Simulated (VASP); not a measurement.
A run of VASP 6.6.1 is set up as follows.

Contents of INCAR:

```
ALGO = Fast
EDIFF = 1E-6
ENCUT = 520
GGA = PE
ISIF = 2
ISMEAR = 0
LASPH = T
LCHARG = F
LREAL = F
LWAVE = F
NBANDS = 36
NELM = 100
PREC = Accurate
SIGMA = 0.1
```

Contents of KPOINTS:

```
k-points
0
Gamma
  8 8 8
```

The input POSCAR:

```
Ta4Ti
1.0
    4.6515100351      0.0000000000      0.0000000000
    0.0000000000      4.6515100351      0.0000000000
    0.0000000000      0.0000000000      4.6515100351
Ti Ta
1 4
Direct
    0.5000000000      0.5000000000      0.5000000000
    0.0000000000      0.0000000000      0.0000000000
    0.5000000000      0.5000000000      0.0000000000
    0.5000000000      0.0000000000      0.5000000000
    0.0000000000      0.5000000000      0.5000000000
```

Potentials or basis: VASP PAW PBE potentials, release 64 (Ti_sv, Ta_pv).

Launch:

```console
$ cat potpaw_PBE.64/Ti_sv/POTCAR potpaw_PBE.64/Ta_pv/POTCAR > POTCAR
$ mpirun -np 1 vasp_std > vasp.out
```

Q: Estimate the band gap on the k mesh.

A: Zero (bands 28 and 29 overlap by 0.50 eV).

Q: What does it give for the pressure?

A: 0.2 GPa.

Caveat: spin-orbit coupling is left out, which moves the levels of the heavy elements.

Time and hardware: the PBE single point behind this (5 atoms in its input) took 14 min of wall time on one MPI rank of Intel Xeon 8259CL. The host was shared, so the time is rough.
